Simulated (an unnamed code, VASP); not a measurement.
## Two plane-wave programs on InSb

```
In Sb
1.0
     0.00000    3.18113    3.37549
     3.18113    0.00000    3.37549
     3.18113    3.18113    0.00000
In Sb
1 1
Direct
  0.00000 0.00000 0.00000
  0.25000 0.25000 0.25000
```

Change from the starting cell: epitaxial_xy strain -3.0%.

Alike in both runs: task single point; functional HSE06; k mesh 4 × 4 × 4; occupations fermi-dirac, width 0.02 eV; no spin polarisation.

|  | VASP | unnamed code |
| --- | --- | --- |
| version | VASP 6.6.1 | unnamed code |
| potentials or method | VASP PAW PBE potentials, release 64 (In_d, Sb) | plane waves, PAW |
| plane-wave cutoff (eV) | 520 | 420 |
| valence electrons in the cell | 18 | 28 |

|  | VASP | unnamed code | unnamed code less VASP |
| --- | --- | --- | --- |
| pressure (GPa) | 0.9 | 1.3 | +0.48 |
| traceless stress, the component that is largest in VASP (GPa) | -1.52 | -1.48 | +0.036 |

With one functional, cell and mesh, what is left measures potentials, basis and numerics. VASP's potentials hold 18 valence electrons a cell and the unnamed code's 28, so a difference there can come from the potentials and not from the codes. The unnamed code's warnings: stress exchange threshold loose, stress scf threshold loose.

Spin-orbit coupling is off throughout.

Time and hardware:

- unnamed code: 11 s of wall time on 1 NVIDIA H100 GPU, with 2 threads of an AMD EPYC 7R13 (Zen 3).

Each run was timed once on a host shared with other jobs, which can slow it. A run may also have computed things that aren't shown. The unnamed code was a development build.
